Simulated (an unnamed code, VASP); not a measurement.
# Zn2GeN2: VASP beside the unnamed code

```
Zn Ge N
1.0
     4.10846    0.00000    0.00000
    -2.05423    3.55803    0.00000
     0.00000    0.00000    6.09493
Zn Ge N
2 1 2
Direct
  0.33333 0.66667 0.00000
  0.66667 0.33333 0.00000
  0.00000 0.00000 0.50000
  0.00000 0.00000 0.21173
  0.00000 0.00000 0.78827
```

Alike in both runs: task relaxation of cell and atoms; functional PBE; k mesh 12 × 12 × 6; occupations gaussian, width 0.1 eV; no spin polarisation.

|  | VASP | unnamed code |
| --- | --- | --- |
| version | VASP 6.6.1 | unnamed code |
| potentials or method | VASP PAW PBE potentials, release 64 (Zn, Ge_d, N) | scalar-relativistic, plane waves, PAW |
| plane-wave cutoff (eV) | 600 | 420 |
| valence electrons in the cell | 48 | 48 |

|  | VASP | unnamed code | unnamed code less VASP |
| --- | --- | --- | --- |
| gap on the k mesh at the Fermi level, each at its own relaxed structure (eV) | none | none | - |
| relaxed volume (Å³/atom) | 17.80 | 17.79 | -0.007 |
| relaxed length of the cell vector where the two differ most in proportion (Å) | 6.089 | 6.100 | +0.0106 |

A gap of «none» marks a metal or a gap that the smearing closes.

Time and hardware:

|  | VASP | unnamed code |
| --- | --- | --- |
| wall time | not given | 127 s |
| run on | 1 core | 1 thread |
| processor | virtual AMD Turin | Intel Xeon at 2.5 GHz (Skylake/Cascade Lake) |
| launch command | `mpirun -np 1 vasp_std > vasp.out` | `dft run input.yaml --threads 1 --pin off --max-ram 2560MiB --backend cpu --events-out ev --progress --plain --runs-dir out` |

Each run was timed once on a shared host, so it is rough. The unnamed code's time covers its whole relaxation, of 6 steps. The unnamed code was a development build. These times show the scale of the cost.
